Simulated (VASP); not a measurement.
Runs of VASP 6.6.1 on NaCl. The structure is that of space group P6_3/mmc (No. 194), or close to it. The cells are those of the table. 

```tsv
task	level	potentials or basis	cell	k mesh	cutoff (eV)	smearing	gap on the mesh (eV)	pressure (GPa)	relaxed volume (Å³/atom)
single point	PBE	VASP PAW PBE potentials, release 64 (Na_pv, Cl)	a = 4.778, b = 4.778, c = 5.657 Å, angles 90.0, 90.0, 120.0°, 4 atoms	6 × 6 × 4	520	fermi-dirac 0.02 eV	4.74	0.0	-
single point	r2SCAN	VASP PAW PBE potentials, release 64 (Na_pv, Cl)	a = 4.721, b = 4.721, c = 5.570 Å, angles 90.0, 90.0, 120.0°, 4 atoms	6 × 6 × 6	520	gaussian 0.01 eV	5.47	-0.2	-
single point	LDA	VASP PAW LDA potentials, release 64 (Na_pv, Cl)	a = 4.611, b = 4.611, c = 5.425 Å, angles 90.0, 90.0, 120.0°, 4 atoms	6 × 6 × 4	520	fermi-dirac 0.02 eV	4.59	0.0	-
relaxation of cell and atoms	PBEsol	VASP PAW PBE potentials, release 64 (Na_pv, Cl)	relaxed from a = 4.778, b = 4.778, c = 5.657 Å, angles 90.0, 90.0, 120.0°, 4 atoms	6 × 6 × 4	600	fermi-dirac 0.02 eV	4.73	0.0	(b)
dielectric tensor	PBE	VASP PAW PBE potentials, release 64 (Na_pv, Cl)	a = 4.721, b = 4.721, c = 5.570 Å, angles 90.0, 90.0, 120.0°, 4 atoms	6 × 6 × 4	520	gaussian 0.01 eV	4.84	-	-
single point	PBEsol	VASP PAW PBE potentials, release 64 (Na_pv, Cl)	a = 4.722, b = 4.722, c = 5.560 Å, angles 90.0, 90.0, 120.0°, 4 atoms	6 × 6 × 4	520	fermi-dirac 0.02 eV	4.73	0.0	-
single point	LDA	VASP PAW LDA potentials, release 64 (Na_pv, Cl)	a = 4.721, b = 4.721, c = 5.570 Å, angles 90.0, 90.0, 120.0°, 4 atoms	6 × 6 × 6	520	gaussian 0.01 eV	(a)	(c)	-
relaxation of cell and atoms	PBE	VASP PAW PBE potentials, release 64 (Na_pv, Cl)	relaxed from a = 4.290, b = 4.290, c = 5.363 Å, angles 90.0, 90.0, 120.0°, 4 atoms	6 × 6 × 4	600	fermi-dirac 0.02 eV	4.75	0.0	27.94
relaxation of cell and atoms	LDA	VASP PAW LDA potentials, release 64 (Na_pv, Cl)	relaxed from a = 4.778, b = 4.778, c = 5.657 Å, angles 90.0, 90.0, 120.0°, 4 atoms	6 × 6 × 4	600	fermi-dirac 0.02 eV	4.59	0.0	24.99
single point	PBE	VASP PAW PBE potentials, release 64 (Na_pv, Cl)	a = 4.721, b = 4.721, c = 5.570 Å, angles 90.0, 90.0, 120.0°, 4 atoms	6 × 6 × 6	520	fermi-dirac 0.02 eV	4.84	0.8	-
single point	r2SCAN	VASP PAW PBE potentials, release 64 (Na_pv, Cl)	a = 4.721, b = 4.721, c = 5.570 Å, angles 90.0, 90.0, 120.0°, 4 atoms	6 × 6 × 4	520	fermi-dirac 0.02 eV	5.47	-0.2	-
```

Alike in all rows: no spin polarisation.

**Question.** Estimate the missing entries.

**Answer.** (a) 4.44; (b) 26.92; (c) -1.6.

Caveats: the PAW data sets were made with another functional, which shifts forces and pressure a little (at least some runs); the volume moved by over 15 % at a fixed basis, so the end points are rough (at least some runs).

A k mesh can miss the band edges.

Cost: 11 timed runs behind this (inputs of 4 atoms) took 31 s to 8.9 min of wall time each (median 2.2 min), on one MPI rank of virtual AMD Turin. For example: LDA single point (2 runs), 32 to 36 s each; PBEsol single point, 38 s; PBE single point (2 runs), 31 to 47 s each; PBE cell relaxation, 3.6 min; r2SCAN single point (2 runs), 3.3 to 4.1 min each; LDA cell relaxation, 4.3 min. Launch command: `mpirun -np 1 vasp_std > vasp.out`. This isn't a like-for-like benchmark. The hosts were shared, so the times are rough.
